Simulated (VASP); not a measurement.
# In3S2 (R-3m) in VASP: relaxation of cell and atoms with PBE

Aim: the relaxation of cell and atoms of In3S2 with PBE.

All numbers are computed with VASP 6.6.1; they aren't measurements. Logs are shortened: lines on timing, memory, paths and dates and some standing lists are left out, and cuts for length are marked.

## 1. The cell of the first run

The structure is trigonal, space group R-3m (No. 166). Conventional cell: a = 8.621 Å, b = 8.621 Å, c = 7.462 Å, α = 90.00°, β = 90.00°, γ = 120.00°. In (site symmetry 2/m) has 2 S at 2.60 Å and 4 In at 3.52 Å within 3.6 Å. Within 3.5 Å of S (site symmetry 3m) lie 3 In at 2.60 Å and 1 S at 3.46 Å.

The cell was generated, and may not be a known phase.

## 2. Relaxation of cell and atoms, PBE

Contents of INCAR:

```
ALGO = Normal ; EDIFF = 1E-6
EDIFFG = -0.01 ; ENCUT = 600
GGA = PE ; IBRION = 2
ISIF = 3 ; ISMEAR = 0
LASPH = True ; LCHARG = False
LREAL = False ; LWAVE = False
NELM = 100 ; NSW = 100
PREC = Accurate ; SIGMA = 0.1
```

Contents of KPOINTS:

```
k-points
0
Gamma
  6 6 6
```

Contents of POSCAR:

```
In3S2
1.0
    4.3105108365      2.4886745918      2.4872163771
   -4.3105108365      2.4886745918      2.4872163771
    0.0000000000     -4.9773491835      2.4872163771
In S
3 2
Direct
    0.0000000000      0.5000000000      0.0000000000
    0.0000000000      0.0000000000      0.5000000000
    0.5000000000      0.0000000000      0.0000000000
    0.7321778279      0.7321778279      0.7321778279
    0.2678221721      0.2678221721      0.2678221721
```

Potentials or basis: VASP PAW PBE potentials, release 64 (In_d, S).

Started as:

```bash
$ cat potpaw_PBE.64/In_d/POTCAR potpaw_PBE.64/S/POTCAR > POTCAR
$ mpirun -np 1 vasp_std > vasp.out
```

OUTCAR:

```text
EDIFF = 1E-6
   EDIFFG = -0.01
   ENCUT = 600
   GGA = PE
   IBRION = 2
   ISIF = 3
   ISMEAR = 0
   LASPH = True
   LREAL = False
   NELM = 100
   NSW = 100
   PREC = Accurate

 ion  position               nearest neighbor table
   1  0.000  0.500  0.000-   4 2.60   5 2.60   2 3.52   2 3.52   3 3.52   3 3.52
   2  0.000  0.000  0.500-   4 2.60   5 2.60   1 3.52   3 3.52   1 3.52   3 3.52
   3  0.500  0.000  0.000-   4 2.60   5 2.60   2 3.52   2 3.52   1 3.52   1 3.52
   4  0.732  0.732  0.732-   2 2.60   1 2.60   3 2.60
   5  0.268  0.268  0.268-   2 2.60   1 2.60   3 2.60

  LATTYP: Found a trigonal (rhomboedric) cell.
 ALAT       =     5.5641935806
 COS(alpha) =    -0.2002812348

  Lattice vectors:

 A1 = (   4.3105108365,   2.4886745918,   2.4872163771)
 A2 = (  -4.3105108365,   2.4886745918,   2.4872163771)
 A3 = (   0.0000000000,  -4.9773491835,   2.4872163771)

Analysis of symmetry for initial positions (statically):
=====================================================================
 Subroutine PRICEL returns:
 Original cell was already a primitive cell.

 Routine SETGRP: Setting up the symmetry group for a
 trigonal (rhombohedral) supercell.

 Subroutine GETGRP returns: Found 12 space group operations
 (whereof 12 operations were pure point group operations)
 out of a pool of 12 trial point group operations.

The static configuration has the point symmetry D_3d.

Analysis of symmetry for dynamics (positions and initial velocities):
=====================================================================
 Subroutine PRICEL returns:
 Original cell was already a primitive cell.

 Routine SETGRP: Setting up the symmetry group for a
 trigonal (rhombohedral) supercell.

 Subroutine GETGRP returns: Found 12 space group operations
 (whereof 12 operations were pure point group operations)
 out of a pool of 12 trial point group operations.

The dynamic configuration has the point symmetry D_3d.

 Subroutine INISYM returns: Found 12 space group operations
 (whereof 12 operations are pure point group operations),
 and found     1 'primitive' translations

----------------------------------------------------------------------------------------

                                     Primitive cell

  volume of cell :     160.0891

  direct lattice vectors                    reciprocal lattice vectors
     4.310510836  2.488674592  2.487216377     0.115995533  0.066970052  0.134018631
    -4.310510836  2.488674592  2.487216377    -0.115995533  0.066970052  0.134018631
     0.000000000 -4.977349184  2.487216377     0.000000000 -0.133940104  0.134018631

  length of vectors
     5.564193581  5.564193581  5.564193580     0.189475446  0.189475446  0.189475446

  position of ions in fractional coordinates (direct lattice)
     0.000000000  0.500000000  1.000000000
     1.000000000  1.000000000  0.500000000
     0.500000000  0.000000000  1.000000000
     0.732177828  0.732177828  0.732177828
     0.267822172  0.267822172  0.267822172

  ion indices of the primitive-cell ions
   primitive index   ion index
                 1           1
                 2           2
                 3           3
                 4           4
                 5           5

----------------------------------------------------------------------------------------

 KPOINTS: k-points

Automatic generation of k-mesh.
 Grid dimensions read from file:
 generate k-points for:    6    6    6

 Generating k-lattice:

  Cartesian coordinates                     Fractional coordinates (reciprocal lattice)
     0.019332589  0.011161675  0.022336438     0.166666667  0.000000000  0.000000000
    -0.019332589  0.011161675  0.022336438     0.000000000  0.166666667  0.000000000
     0.000000000 -0.022323351  0.022336438     0.000000000  0.000000000  0.166666667

  Length of vectors
     0.031579241  0.031579241  0.031579241

  Shift w.r.t. Gamma in fractional coordinates (k-lattice)
     0.000000000  0.000000000  0.000000000

 Subroutine IBZKPT returns following result:
 ===========================================

 Found     32 irreducible k-points:

 Following reciprocal coordinates:
            Coordinates               Weight
  0.000000  0.000000  0.000000      1.000000
  0.166667 -0.000000 -0.000000      6.000000
  0.333333  0.000000  0.000000      6.000000
  0.500000 -0.000000 -0.000000      3.000000
  0.166667  0.166667 -0.000000      6.000000
  0.333333  0.166667 -0.000000     12.000000
[... 16 lines left out ...]
  0.500000  0.500000  0.166667      6.000000
 -0.333333  0.500000  0.166667     12.000000
 [... further k-points ...]
   k-points           NKPTS =     32   k-points in BZ     NKDIM =     32   number of bands    NBANDS=     30
   number of dos      NEDOS =    301   number of ions     NIONS =      5
   total plane-waves  NPLWV = 110592
   dimension x,y,z NGX =    48 NGY =   48 NGZ =   48
   dimension x,y,z NGXF=    96 NGYF=   96 NGZF=   96
   ions per type =               3   2
   NGX,Y,Z   is equivalent  to a cutoff of  14.34, 14.34, 14.34 a.u.
   NGXF,Y,Z  is equivalent  to a cutoff of  28.68, 28.68, 28.68 a.u.
 SYSTEM =  unknown system
   PREC   = accura    normal or accurate (medium, high low for compatibility)
   ISTART =      0    job   : 0-new  1-cont  2-samecut
   ICHARG =      2    charge: 1-file 2-atom 10-const
   ISPIN  =      1    spin polarized calculation?
   LNONCOLLINEAR =      F non collinear calculations
   LSORBIT =      F    spin-orbit coupling
   LASPH  =      T    aspherical Exc in radial PAW
   ENCUT  =  600.0 eV  44.10 Ry    6.64 a.u.  11.11 11.11 11.11*2*pi/ulx,y,z
   NELM   =    100;   NELMIN=  2; NELMDL= -5     # of ELM steps
   EDIFF  = 0.1E-05   stopping-criterion for ELM
   LREAL  =      F    real-space projection
   EDIFFG = -.1E-01   stopping-criterion for IOM
   NSW    =    100    number of steps for IOM
   IBRION =      2    ionic relax: 0-MD 1-quasi-New 2-CG
   NFREE  =      1    steps in history (QN), initial steepest desc. (CG)
   ISIF   =      3    stress and relaxation
   ISYM   =      2    0-nonsym 1-usesym 2-fastsym
   POTIM  = 0.5000    time-step for ionic-motion
   TEBEG  =    0.0;   TEEND  =   0.0 temperature during run
   PSTRESS=    0.0 pullay stress
   NELECT =      51.0000    total number of electrons
   NUPDOWN=      -1.0000    fix difference up-down
   EMIN   =  10.00;   EMAX   =-10.00  energy-range for DOS
   EFERMI =   0.00;   METHOD = LEGACY
   ISMEAR =     0;   SIGMA  =   0.10  broadening in eV -4-tet -1-fermi 0-gaus
   EFERMI_NEDOS =   21; number of points for ismear=-14 and -15
   IALGO  =     38    algorithm
   IMIX   =      4    mixing-type and parameters
     AMIX     =   0.40;   BMIX     =  1.00
     AMIX_MAG =   1.60;   BMIX_MAG =  1.00
  volume/ion in A,a.u.               =      32.02       216.07
  Fermi-wavevector in a.u.,A,eV,Ry     =   1.118092  2.112888 17.009057  1.250130
  Thomas-Fermi vector in A             =   2.254721
   LORBIT       =      0    0 simple, 1 ext, 2 COOP (PROOUT), +10 PAW based schemes
   GGA     = PE    functional components
   LHFCALC =     F    Hartree Fock is set to
   AEXX    =    0.0000 exact exchange contribution
   IVDW    =     0    specifies the selected vdW correction
   LEPSILON=     F    determine dielectric tensor
   LRPA    =     F    only Hartree local field effects (RPA)
 conjugate gradient relaxation of ions
 non-spin polarized calculation
 Gauss-broadening in eV      SIGMA  =   0.10
  energy-cutoff  :      600.00
  volume of cell :      160.09
 maximum number of plane-waves:      5368
 NGX is ok and might be reduce to    48

--------------------------------------- Ionic step        1  -------------------------------------------

 number of electron      50.9999991 magnetization

 Free energy of the ion-electron system (eV)
  ---------------------------------------------------
  ext. energy  EPLUGINS =         0.00000000
  ---------------------------------------------------
  free energy    TOTEN  =       -14.94225112 eV

  energy without entropy =      -14.91692621  energy(sigma->0) =      -14.92958866

------------------------ aborting loop because EDIFF is reached ----------------------------------------

  FORCE on cell =-STRESS in cart. coord.  units (eV):
  Direction    XX          YY          ZZ          XY          YZ          ZX
  --------------------------------------------------------------------------------------
  -------------------------------------------------------------------------------------
  Total        0.3053083      0.3053083     -0.3399545      0.0000000     -0.0000000     -0.0000000
  in kB        3.0555370      3.0555370     -3.4022776      0.0000000     -0.0000000     -0.0000000
  external PRESSURE =       0.9029321 kB  Pullay stress =       0.0000000 kB
[... 98 lines left out ...]
  FREE ENERGIE OF THE ION-ELECTRON SYSTEM (eV)
  ---------------------------------------------------
  free  energy   TOTEN  =       -14.9451185145 eV

  energy  without entropy=      -14.9212937904  energy(sigma->0) =      -14.93320615

[... ionic steps 4 to 7 ...]

--------------------------------------- Ionic step        8  -------------------------------------------

 number of electron      50.9999979 magnetization

------------------------ aborting loop because EDIFF is reached ----------------------------------------

  FORCE on cell =-STRESS in cart. coord.  units (eV):
  Direction    XX          YY          ZZ          XY          YZ          ZX
  --------------------------------------------------------------------------------------
  -------------------------------------------------------------------------------------
  Total        0.0551776      0.0551776      0.0403776      0.0000000      0.0000000      0.0000000
  in kB        0.5587231      0.5587231      0.4088593      0.0000000      0.0000000      0.0000000
  external PRESSURE =       0.5087685 kB  Pullay stress =       0.0000000 kB
[... 63 lines left out ...]
  energy  without entropy=      -14.9269325028  energy(sigma->0) =      -14.93740399

--------------------------------------- Ionic step       10  -------------------------------------------

 number of electron      50.9999977 magnetization

 Free energy of the ion-electron system (eV)
  ---------------------------------------------------
  ext. energy  EPLUGINS =         0.00000000
  ---------------------------------------------------
  free energy    TOTEN  =       -14.94798617 eV

  energy without entropy =      -14.92706482  energy(sigma->0) =      -14.93752549

 E-fermi :   3.6968     XC(G=0):  -8.5063

 val. band max:        3.6853244813   @ k =   0.5000   0.5000   0.5000
 cond. band min:       3.7216527921   @ k =   0.1667   0.1667   0.1667
 fundamental gap:      0.0363283108
 Fermi energy:         3.6968284184

 k-point     1 :       0.0000    0.0000    0.0000
  band No.  band energies     occupation
      1     -11.2226      2.00000
      2     -10.9311      2.00000
      3     -10.9311      2.00000
      4     -10.8283      2.00000
      5     -10.8190      2.00000
      6     -10.8190      2.00000
[... 781 lines left out ...]
     29       6.3641      0.00000
     30       7.7397      0.00000

 [... further k-points ...]

------------------------ aborting loop because EDIFF is reached ----------------------------------------

  FORCE on cell =-STRESS in cart. coord.  units (eV):
  Direction    XX          YY          ZZ          XY          YZ          ZX
  --------------------------------------------------------------------------------------
  -------------------------------------------------------------------------------------
  Total        0.0081590      0.0081590     -0.0383735      0.0000000     -0.0000000      0.0000000
  in kB        0.0820895      0.0820895     -0.3860824      0.0000000     -0.0000000      0.0000000
  external PRESSURE =      -0.0739678 kB  Pullay stress =       0.0000000 kB
[... 20 lines left out ...]
  FREE ENERGIE OF THE ION-ELECTRON SYSTEM (eV)
  ---------------------------------------------------
  free  energy   TOTEN  =       -14.9479861720 eV

  energy  without entropy=      -14.9270648164  energy(sigma->0) =      -14.93752549

 reached required accuracy - stopping structural energy minimisation
```

It took 16 min on 1 thread of Intel Xeon 8481C, shared host; peak memory 0.44 GiB.

What came out:

- Free energy: -14.9480 eV
- Relaxed volume: 31.85 Å³/atom
- Relaxed cell: a = 5.574 Å, b = 5.574 Å, c = 5.574 Å, α = 102.26°, β = 102.26°, γ = 102.26°
- Space group after relaxing (to 0.1 Å): R-3m (No. 166)
- Energy gained by relaxing: 1.1 meV/atom
- Ionic steps: 10
- Pressure after relaxing: 0.0 GPa
- Largest force after relaxing: 0.009 eV/Å
- Band gap on the k mesh: zero (an odd number of electrons rules out a gap without spin polarisation)

Forces on the atoms (eV/Å):
```
In   0.000  0.000  0.000
In   0.000  0.000  0.000
In   0.000  0.000  0.000
S    0.000  0.000  0.009
S    0.000  0.000 -0.009
```

The path:
```tsv
step	energy change (eV)	largest force (eV/Å)	pressure (GPa)	volume (Å³)
1	0.0000	0.0158	0.09	160.09
2	-0.0022	0.0153	-0.04	160.51
3	-0.0029	0.0511	-0.19	160.98
4	-0.0041	0.0473	-0.14	160.18
5	-0.0052	0.0407	-0.06	158.86
6	-0.0052	0.0372	-0.02	158.42
7	-0.0055	0.0181	0.04	158.25
8	-0.0055	0.0167	0.05	158.23
9	-0.0056	0.0139	0.03	158.58
10	-0.0057	0.0087	-0.01	159.24
```

Final structure:
```
In S
1.0
     4.33967    2.50551    2.44094
    -4.33967    2.50551    2.44094
     0.00000   -5.01102    2.44094
In S
3 2
Direct
  0.00000 0.50000 0.00000
  0.00000 0.00000 0.50000
  0.50000 0.00000 0.00000
  0.73460 0.73460 0.73460
  0.26540 0.26540 0.26540
```

Caveat: spin-orbit coupling is left out, which moves the levels of the heavy elements.

The gap in the log of VASP goes by the Fermi energy; the results here count the filled bands.